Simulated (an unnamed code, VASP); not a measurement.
SiO2 in VASP and in the unnamed code

The input POSCAR:

```
SiO2
1.0
    0.0194718544      2.2836409658      2.2836409658
    2.2836409658      0.0194718544      2.2836409658
    2.2836409658      2.2836409658      0.0194718544
Si O
1 2
Direct
    0.0000000000      0.0000000000      0.0000000000
    0.2503658963      0.2503658963      0.2503658963
    0.7496341037      0.7496341037      0.7496341037
```

File INCAR.step1:

```
  ALGO = Normal
  EDIFF = 1E-4
  ENCUT = 520
  GGA = PE
  ISMEAR = 0
  LASPH = T
  LCHARG = F
  LREAL = F
  LWAVE = T
  NBANDS = 15
  NELM = 60
  PREC = Accurate
  SIGMA = 0.01
```

The input INCAR.step2:

```
  ALGO = Normal
  EDIFF = 1E-6
  ENCUT = 520
  ISIF = 2
  ISMEAR = 0
  ISTART = 1
  LASPH = T
  LCHARG = F
  LMIXTAU = T
  LREAL = F
  LWAVE = F
  METAGGA = R2SCAN
  NBANDS = 15
  NELM = 60
  PREC = Accurate
  SIGMA = 0.01
```

Contents of KPOINTS:

```
k-points
0
Gamma
  10 10 10
```

Input for the unnamed code:

```yaml
crystal:
  lattice:
    - [0.0194718544, 2.2836409658, 2.2836409658]
    - [2.2836409658, 0.0194718544, 2.2836409658]
    - [2.2836409658, 2.2836409658, 0.0194718544]
  atoms:
    - { symbol: Si, position: [0.0, 0.0, 0.0] }
    - { symbol: O, position: [0.2503658963, 0.2503658963, 0.2503658963] }
    - { symbol: O, position: [0.7496341037, 0.7496341037, 0.7496341037] }
kpoints:
  mp_grid: { grid: [10, 10, 10] }
  band_path:
    path:
      - [0.0, 0.0, 0.0]
      - [0.5, 0.0, 0.5]
      - [0.625, 0.25, 0.625]
      - [0.375, 0.375, 0.75]
      - [0.5, 0.5, 0.5]
      - [0.5, 0.25, 0.75]
    npoints: 1
hamiltonian:
  xc: r2scan
scf:
  occupations: { method: fixed }
  n_extra_bands: 4
output:
  forces: true
  stress: true
  eigenvalues: true
```

Change from the starting cell: shear_111 strain +1.3%.

Alike in both runs: task single point; functional r2SCAN; k mesh 10 × 10 × 10; no spin polarisation.

```csv
,VASP,unnamed code
version,VASP 6.6.1,unnamed code
potentials or method,"VASP PAW PBE potentials, release 64 (Si, O)","plane waves, PAW"
plane-wave cutoff (eV),520,500
occupations,"gaussian, width 0.01 eV",fixed
valence electrons in the cell,16,16
```

```csv
,VASP,unnamed code,unnamed code less VASP
gap on the k mesh at the Fermi level (eV),2.66,2.70,+0.034
pressure (GPa),-3.2,-3.7,-0.51
"traceless stress, the component that is largest in VASP (GPa)",1.12,1.15,+0.032
```

VASP's potentials were made for PBE, not for r2SCAN.
